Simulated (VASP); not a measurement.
**CaS: single point with PBE**

Crystal: CaS.

```xyz
2
Lattice="0.0000 2.6894 2.6894 2.6894 0.0000 2.6894 2.6894 2.6894 0.0000" Properties=species:S:1:pos:R:3 pbc="T T T"
Ca    0.0000    0.0000    0.0000
S     2.6894    2.6894    2.6894
```

* Program: VASP 6.6.1
* Task: single point
* Functional: PBE
* Potentials or basis: VASP PAW PBE potentials, release 64 (Ca_sv, S)
* Cutoff: 500 eV
* k mesh: 4 × 4 × 4
* Occupations: gaussian, width 0.01 eV
* Spin: no spin polarisation

```json
{"Pressure": "15.4 GPa", "Band gap on the k mesh": "1.85 eV, indirect (least direct gap 2.77 eV)"}
```

Levels at points of the mesh, in eV from the valence-band top:
```
           k point  band 5  band 6  band 7  band 8  band 9  band 10  band 11  band 12
(0.00, 0.00, 0.00)  -11.96    0.00    0.00    0.00    4.03     4.03     4.03     4.78
(0.50, 0.00, 0.00)  -10.69   -3.76   -1.57   -1.57    5.52     6.62     6.69     6.69
(0.50, 0.50, 0.00)  -11.14   -2.62   -0.92   -0.92    1.85     5.85     6.87     7.44
```

Wall time 6.6 s on 1 thread of Intel(R) Xeon(R) Platinum 8375C CPU @ 2.90GHz (Ice Lake), with other jobs on the host, peak memory 0.15 GiB.

Caveat: the k points lie up to 0.51 Å⁻¹ apart. A k mesh can miss the band edges.
